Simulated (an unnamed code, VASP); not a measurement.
In2SbN: VASP beside the unnamed code

File INCAR:

```
SYSTEM = In2SbN
PREC     = Accurate       ! precision mode
ENCUT    = 600            ! plane-wave cutoff, eV
EDIFF    = 1E-6           ! SCF threshold, eV
ISMEAR   = -1             ! smearing method
SIGMA    = 0.02           ! smearing width, eV
LREAL    = .False.        ! projectors in reciprocal space
LASPH    = .True.         ! aspherical terms in the spheres
NELM     = 120            ! most SCF steps
ALGO     = Normal         ! electronic algorithm
ISIF     = 2              ! what is computed and relaxed
LWAVE    = .False.        ! write WAVECAR
LCHARG   = .True.         ! write CHGCAR
GGA      = PE             ! functional
LELF     = .True.         ! ELF
LVHAR    = .True.       
NBANDS   = 46             ! bands
GGA_COMPAT= .False.
```

File KPOINTS:

```
regular mesh
0
Gamma
  6 4 6
  0 0 0
```

Contents of POSCAR:

```
In2SbN
1.0
    3.9646161960      0.0000000000      0.0000000000
    0.0000000000      8.4245160127      0.0000000000
    0.0000000000      0.0000000000      5.5941141991
N In Sb
2 4 2
Direct
    0.0000000000      0.4118410529     -0.0062189142
    0.5000000000      0.5881589471      0.4937810858
    0.5000000000      0.4203778908      0.1927064403
    0.0000000000      0.5796221092      0.6927064403
    0.5000000000      0.8219909359      0.3294763956
    0.0000000000      0.1780090641      0.8294763956
    0.0000000000      0.8591845248     -0.0159639217
    0.5000000000      0.1408154752      0.4840360783
```

Input for the unnamed code:

```yaml
crystal:
  lattice:
    - [3.964616196, 0.0, 0.0]
    - [0.0, 8.4245160127, 0.0]
    - [0.0, 0.0, 5.5941141991]
  atoms:
    - { symbol: "N", position: [0.0, 0.4118410529, -0.0062189142] }
    - { symbol: In, position: [0.5, 0.4203778908, 0.1927064403] }
    - { symbol: "N", position: [0.5, 0.5881589471, 0.4937810858] }
    - { symbol: In, position: [0.0, 0.5796221092, 0.6927064403] }
    - { symbol: Sb, position: [0.0, 0.8591845248, -0.0159639217] }
    - { symbol: In, position: [0.5, 0.8219909359, 0.3294763956] }
    - { symbol: Sb, position: [0.5, 0.1408154752, 0.4840360783] }
    - { symbol: In, position: [0.0, 0.1780090641, 0.8294763956] }
kpoints:
  mp_grid: { grid: [6, 4, 6] }
  band_path:
    path:
      - [[0.0, 0.0, 0.0], [0.5, 0.0, 0.0], [0.5, 0.5, 0.0], [0.0, 0.5, 0.0], [0.0, 0.0, 0.0], [0.0, 0.0, 0.5], [0.5, 0.0, 0.5], [0.5, 0.5, 0.5], [0.0, 0.5, 0.5], [0.0, 0.0, 0.5]]
      - [[0.5, 0.0, 0.0], [0.5, 0.0, 0.5]]
      - [[0.0, 0.5, 0.0], [0.0, 0.5, 0.5]]
      - [[0.5, 0.5, 0.0], [0.5, 0.5, 0.5]]
    npoints: 10
hamiltonian:
  xc: pbe
scf:
  occupations: { method: fermi_dirac, width: 0.02 }
  n_extra_bands: 6
output:
  forces: true
  stress: true
  eigenvalues: true
```

Alike in both runs: task single point; functional PBE; k mesh 6 × 4 × 6; occupations fermi-dirac, width 0.02 eV; no spin polarisation.

|  | VASP | unnamed code |
| --- | --- | --- |
| version | VASP 6.6.1 | unnamed code |
| potentials or method | VASP PAW PBE potentials, release 64 (N, In_d, Sb) | plane waves, PAW |
| plane-wave cutoff (eV) | 600 | 420 |
| valence electrons in the cell | 72 | 92 |

```csv
,VASP,unnamed code,unnamed code less VASP
pressure (GPa),2.4,2.3,-0.04
rms of the force components (eV/Å),0.070,0.068,-0.0020
```

The functional is the same, so the differences come from potentials, cutoffs and numerics. VASP's potentials hold 72 valence electrons a cell and the unnamed code's 92, so a difference there can come from the potentials and not from the codes.

Neither program's run includes spin-orbit coupling.

Time and hardware:

- unnamed code: 37 s of wall time on 4 threads of an Arm Neoverse V1, started by `dft run input.yaml --threads 4 --pin off --max-ram 6451MiB --backend cpu --events-out ev --progress --plain --runs-dir out`.

Each time is that of a single run on a shared host, so it is rough. A time includes anything else that the run computed. The unnamed code was a development build. These times show the scale of the cost.
